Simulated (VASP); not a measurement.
Input of a VASP 6.6.1 run:

INCAR

```
SYSTEM = CsB
ALGO = Normal
EDIFF = 1E-6
EDIFFG = -0.01
ENCUT = 600
GGA = PE
IBRION = 2
ISIF = 3
ISMEAR = 0
LASPH = .True.
LCHARG = .False.
LREAL = .False.
LWAVE = .False.
NELM = 100
NSW = 100
PREC = Accurate
SIGMA = 0.1
```

File KPOINTS:

```
k-points
0
Gamma
  14 14 14
  0 0 0
```

The input POSCAR:

```
CsB
1.0
    4.0098405599      0.0000000000      0.0000000000
    0.0000000000      4.0098405599      0.0000000000
    0.0000000000      0.0000000000      4.0027122715
Cs B
1 1
Direct
    0.0000000000      0.0000000000      0.0000000000
    0.5000000000      0.5000000000      0.5000000000
```

Potentials or basis: VASP PAW PBE potentials, release 64 (Cs_sv, B).

Run with:

```sh
$ cat potpaw_PBE.64/Cs_sv/POTCAR potpaw_PBE.64/B/POTCAR > POTCAR
$ mpirun -np 1 vasp_std > vasp.out
```

**Question.** What does it give for the band gap on the k mesh?

**Answer.** Zero (bands 6 and 7 overlap by 2.59 eV).

**Question.** Estimate the relaxed volume.

**Answer.** 32.38 Å³/atom.

**Question.** Estimate the relaxed cell.

**Answer.** a = 4.017 Å, b = 4.017 Å, c = 4.014 Å, α = 90.00°, β = 90.00°, γ = 90.00°.

Final structure:
```cif
data_structure
_symmetry_space_group_name_H-M 'P 1'
_symmetry_Int_Tables_number 1
_cell_length_a 4.0169
_cell_length_b 4.0169
_cell_length_c 4.0136
_cell_angle_alpha 90.000
_cell_angle_beta 90.000
_cell_angle_gamma 90.000
_cell_volume 64.76
loop_
_atom_site_label
_atom_site_type_symbol
_atom_site_fract_x
_atom_site_fract_y
_atom_site_fract_z
_atom_site_occupancy
Cs1 Cs 0.00000 0.00000 0.00000 1
B1 B 0.50000 0.50000 0.50000 1
```

Caveat: spin-orbit coupling is left out, which moves the levels of the heavy elements.

Time and hardware: the PBE cell relaxation behind this (2 atoms in its input) took 3.1 min on one MPI rank of AMD EPYC 9R14 (Zen 4). The host was shared, so the time is rough.
